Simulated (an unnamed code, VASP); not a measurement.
## SbP5: VASP beside the unnamed code

```
CELL_PARAMETERS angstrom
4.81141 0.00000 0.00000
-2.40570 4.16680 0.00000
0.00000 0.00000 5.43296
ATOMIC_POSITIONS crystal
Sb 0.00000 0.00000 0.50000
P 0.33333 0.66667 0.70776
P 0.66667 0.33333 0.70776
P 0.66667 0.33333 0.29224
P 0.33333 0.66667 0.29224
P 0.00000 0.00000 0.00000
```

Alike in both runs: functional PBE; k mesh 12 × 12 × 8; occupations gaussian, width 0.1 eV; no spin polarisation.

The unnamed code relaxed the structure, and its values are those at the end. VASP's run is a single point on that final structure, the one shown.

```csv
,VASP,unnamed code
version,VASP 6.6.1,unnamed code
potentials or method,"VASP PAW PBE potentials, release 64 (Sb, P)","scalar-relativistic, plane waves, PAW"
plane-wave cutoff (eV),520,420
valence electrons in the cell,30,40
```

|  | VASP | unnamed code | unnamed code less VASP |
| --- | --- | --- | --- |
| gap on the k mesh at the Fermi level (eV) | none | none | - |
| pressure (GPa) | -0.2 | 0.0 | +0.22 |
| rms of the force components (eV/Å) | 0.018 | 0.004 | -0.0136 |

A gap of «none» marks a metal or a gap that the smearing closes. VASP's potentials hold 30 valence electrons a cell and the unnamed code's 40, so a difference there can come from the potentials and not from the codes. The unnamed code's warnings: force scf threshold loose, stress scf threshold loose.

Spin-orbit coupling is off throughout.

Time and hardware:

- unnamed code: 108 s of wall time on 1 thread of an Intel Xeon at 2.7 GHz, started by `dft run input.yaml --threads 1 --pin off --max-ram 2560MiB --backend cpu --events-out ev --progress --plain --runs-dir out`.

Each time is that of a single run on a host shared with other jobs, which can slow it. The unnamed code's time covers its whole relaxation, of 6 steps. The unnamed code was a development build.
